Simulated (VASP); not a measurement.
PbO:

```xyz
2
Lattice="0.0000 2.6899 2.6899 2.6899 0.0000 2.6899 2.6899 2.6899 0.0000" Properties=species:S:1:pos:R:3 pbc="T T T"
O     0.0000    0.0000    0.0000
Pb    2.6899    2.6899    2.6899
```

```yaml
Program: VASP 6.6.1
Task: relaxation of cell and atoms
Functional: r2SCAN
Potentials_or_basis: VASP PAW PBE potentials, release 64 (O, Pb_d)
Cutoff: 660 eV
k_mesh: 14 × 14 × 14
Occupations: gaussian, width 0.1 eV
Spin: no spin polarisation
```

At the start: pressure -7.4 GPa; volume 19.46 Å³/atom.

How do energy, volume and symmetry change on relaxing?

Over 3 steps the energy falls by 43.0 meV/atom and the volume is 17.75 Å³/atom (-8.8 %); space group Fm-3m (No. 225, to 0.1 Å) before and after.

Step by step:
```tsv
step	energy change (eV)	largest force (eV/Å)	pressure (GPa)	volume (Å³)
1	0.0000	0.0000	-7.38	38.92
2	-0.0672	0.0000	4.42	34.09
3	-0.0860	0.0000	0.01	35.50
```

Final structure:
```
O Pb
1.0
     0.00000    2.60862    2.60862
     2.60862    0.00000    2.60862
     2.60862    2.60862    0.00000
O Pb
1 1
Direct
  0.00000 0.00000 0.00000
  0.50000 0.50000 0.50000
```

Caveat: the PAW data sets were made with another functional, which shifts forces and pressure a little.

The r2SCAN cell relaxation behind this (2 atoms in its input) took 23 min on one MPI rank of virtual AMD Turin. Launch command: `mpirun -np 1 vasp_std > vasp.out`. The host was shared with other jobs, which can slow a run.
